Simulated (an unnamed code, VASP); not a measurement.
## SnSe2: VASP beside the unnamed code

```xyz
3
Lattice="3.8110 0.0000 0.0000 -1.9055 3.3004 0.0000 0.0000 0.0000 6.1360" Properties=species:S:1:pos:R:3 pbc="T T T"
Sn    0.0000    0.0000    0.0000
Se    0.0000    2.2003    1.5279
Se    1.9055    1.1001    4.6081
```

Alike in both runs: task single point; functional PBE-based global hybrid with a share of 0.25 of exact exchange; k mesh 6 × 6 × 2; no spin polarisation.

|  | VASP | unnamed code |
| --- | --- | --- |
| version | VASP 6.6.1 | unnamed code |
| potentials or method | VASP PAW PBE potentials, release 64 (Sn_d, Se), cutoff 400 eV | plane waves, PAW |
| occupations | gaussian, width 0.01 eV | fixed |
| valence electrons in the cell | 26 | 46 |

The unnamed code gave:

| Item | Value |
| --- | --- |
| gap on the k mesh at the Fermi level (eV) | 2.27 |

Q: What did VASP give for the same quantities?

A: gap on the k mesh at the Fermi level (eV): 2.30.

VASP's potentials were made for PBE, not for PBE-based global hybrid. VASP's potentials hold 26 valence electrons a cell and the unnamed code's 46, so a difference there can come from the potentials and not from the codes.

The k mesh is coarse, so the values compare programs but aren't converged.
